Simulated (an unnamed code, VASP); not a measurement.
Two plane-wave programs on Mg3ZrN

File INCAR:

```
ALGO = Normal ; EDIFF = 1E-7
EDIFFG = -0.04 ; ENCUT = 840
GGA = PE ; GGA_COMPAT = F
IBRION = 2 ; ISIF = 3
ISMEAR = 0 ; LASPH = T
LCHARG = F ; LREAL = F
LWAVE = F ; NELM = 120
NELMIN = 4 ; NSW = 90
PREC = Accurate ; SIGMA = 0.1
```

Contents of KPOINTS:

```
k-points
0
Gamma
  6 6 2
```

The input POSCAR:

```
Mg3ZrN
1.0
    3.4594675400      0.0000000000      0.0000000000
   -1.7297337700      2.9959867700      0.0000000000
    0.0000000000      0.0000000000      8.9970919700
Mg Zr N
3 1 1
Direct
    0.3333333300      0.6666666700      0.3864852200
    0.6666666700      0.3333333300      0.3864852200
    0.0000000000      0.0000000000      0.3870602500
    0.0000000000      0.0000000000      0.0405410300
    0.0000000000      0.0000000000      0.7997146200
```

Input for the unnamed code:

```yaml
crystal:
  lattice:
    - [3.45946754, 0.0, 0.0]
    - [-1.72973377, 2.99598677, 0.0]
    - [0.0, 0.0, 8.99709197]
  atoms:
    - { symbol: Mg, position: [0.33333333, 0.66666667, 0.38648522] }
    - { symbol: Mg, position: [0.66666667, 0.33333333, 0.38648522] }
    - { symbol: Mg, position: [0.0, 0.0, 0.38706025] }
    - { symbol: Zr, position: [0.0, 0.0, 0.04054103] }
    - { symbol: "N", position: [0.0, 0.0, 0.79971462] }
basis:
  ecutwfc: 420
kpoints:
  mp_grid: { grid: [6, 6, 2] }
hamiltonian:
  xc: pbe
scf:
  occupations: { method: gaussian, width: 0.1 }
  lower_state_search: "off"
output:
  forces: true
  stress: true
  eigenvalues: true
relax:
  adjacent_minimum: "off"
  f_tol: 0.04
  max_steps: 70
  cell: { stress_tol: 0.4 }
```

Alike in both runs: task relaxation of cell and atoms; functional PBE; k mesh 6 × 6 × 2; occupations gaussian, width 0.1 eV; no spin polarisation.

```csv
,VASP,unnamed code
version,VASP 6.6.1,unnamed code
potentials or method,"VASP PAW PBE potentials, release 64 (Mg_sv, Zr_sv, N)","scalar-relativistic, plane waves, PAW"
plane-wave cutoff (eV),840,420
valence electrons in the cell,47,47
```

|  | VASP | unnamed code | unnamed code less VASP |
| --- | --- | --- | --- |
| gap on the k mesh at the Fermi level, each at its own relaxed structure (eV) | none | none | - |
| relaxed volume (Å³/atom) | 28.04 | 30.27 | +2.222 |
| relaxed length of the cell vector where the two differ most in proportion (Å) | 4.659 | 4.990 | +0.3305 |

A gap of «none» marks a metal or a gap that the smearing closes. One of these differences is far larger than is usual between the two programs; its cause wasn't traced.

Noted on VASP's run: the volume moved by over 15 %.

Time and hardware:

|  | unnamed code | VASP |
| --- | --- | --- |
| wall time | 111 s | not given |
| run on | 1 thread | 1 core |
| processor | Arm Neoverse V1 | Intel Xeon Platinum 8488C (Sapphire Rapids) |
| launch command | `dft run input.yaml --threads 1 --pin off --max-ram 2560MiB --backend cpu --events-out ev --progress --plain --runs-dir out` | `mpirun -np 1 vasp_std > vasp.out` |

Each run was timed once on a shared host, so it is rough. The unnamed code's time covers its whole relaxation, of 23 steps. The unnamed code was a development build. These times show the scale of the cost.
